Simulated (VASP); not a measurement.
Rh, 1 atom in the cell. The structure is tetragonal, space group I4/mmm (No. 139). The conventional cell has a = 2.730 Å, b = 2.730 Å, c = 3.917 Å, α = 90.00°, β = 90.00°, γ = 90.00°. Within 3.6 Å of Rh (site symmetry 4/mmm) lie 12 Rh at 2.73 to 2.75 Å.  This cell differs from its parent crystal: strain +0.015 along x and y, +0.030 along z.

```yaml
Program: VASP 6.6.1
Task: single point
Functional: PBEsol
Potentials_or_basis: VASP PAW PBE potentials, release 64 (Rh_pv)
Cutoff: 500 eV
k_mesh: 22 × 22 × 22
Occupations: gaussian, width 0.15 eV
Spin: no spin polarisation
Dipole_correction: no
Further_INCAR_settings: ALGO = Normal; EDIFF = 1e-06; NBANDS = 14
```

Potentials or basis: VASP PAW PBE potentials, release 64 (Rh_pv).

Launch:

```bash
$ cat potpaw_PBE.64/Rh_pv/POTCAR > POTCAR
$ mpirun -np 1 vasp_std > vasp.out
```

Hardware: 1 thread of Intel Xeon 8481C, with other jobs on the host.

Question: Estimate the wall time of this run.

Answer: It took 90 s on 1 thread of Intel Xeon 8481C, on a shared host, peak memory 0.25 GiB. Counts: scf iterations 11, k points 834.
